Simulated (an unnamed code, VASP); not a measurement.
**Two plane-wave programs on Ti3H**

```xyz
8
Lattice="4.6037 0.0000 0.0000 -2.3019 3.9870 0.0000 0.0000 0.0000 22.4968" Properties=species:S:1:pos:R:3 pbc="T T T"
Ti    2.3019    1.3290    4.0000
Ti    0.0000    2.6580    4.9397
Ti    0.0000    0.0000    5.8795
Ti    2.3019    1.3290    6.7051
Ti    0.0000    2.6580    7.4342
Ti    0.0000    0.0000    8.4968
H    -0.4595    3.9870    9.9068
H     0.4595    3.9870    9.9068
```

Alike in both runs: task single point; functional PBE; k mesh 6 × 6 × 1; occupations gaussian, width 0.1 eV; no spin polarisation.

|  | VASP | unnamed code |
| --- | --- | --- |
| version | VASP 6.6.1 | unnamed code |
| potentials or method | VASP PAW PBE potentials, release 64 (Ti_sv, H) | scalar-relativistic, plane waves, PAW |
| plane-wave cutoff (eV) | 520 | 420 |
| valence electrons in the cell | 74 | 74 |

|  | VASP | unnamed code | unnamed code less VASP |
| --- | --- | --- | --- |
| gap on the k mesh at the Fermi level (eV) | none | none | - |
| rms of the force components (eV/Å) | 0.617 | 0.615 | -0.0014 |
| work function, face that differs most (eV) | 3.44 | 3.44 | +0.004 |

Atom by atom the forces differ by 0.005 eV/Å (rms over components). A gap of «none» marks a metal or a gap that the smearing closes. The unnamed code's warnings: xc potential rough in thin density.

How long it took:

|  | VASP | unnamed code |
| --- | --- | --- |
| wall time | not given | 56 s |
| run on | 1 core | 1 thread |
| processor | Intel Xeon 8259CL | Arm Neoverse V1 |
| launch command | `mpirun -np 1 vasp_std > vasp.out` | `dft run input.yaml --threads 1 --pin off --max-ram 3072MiB --backend cpu --events-out ev --progress --plain --runs-dir out` |

Each run was timed once on a shared host, so it is rough. A run may also have computed things that aren't shown. The unnamed code was a development build.
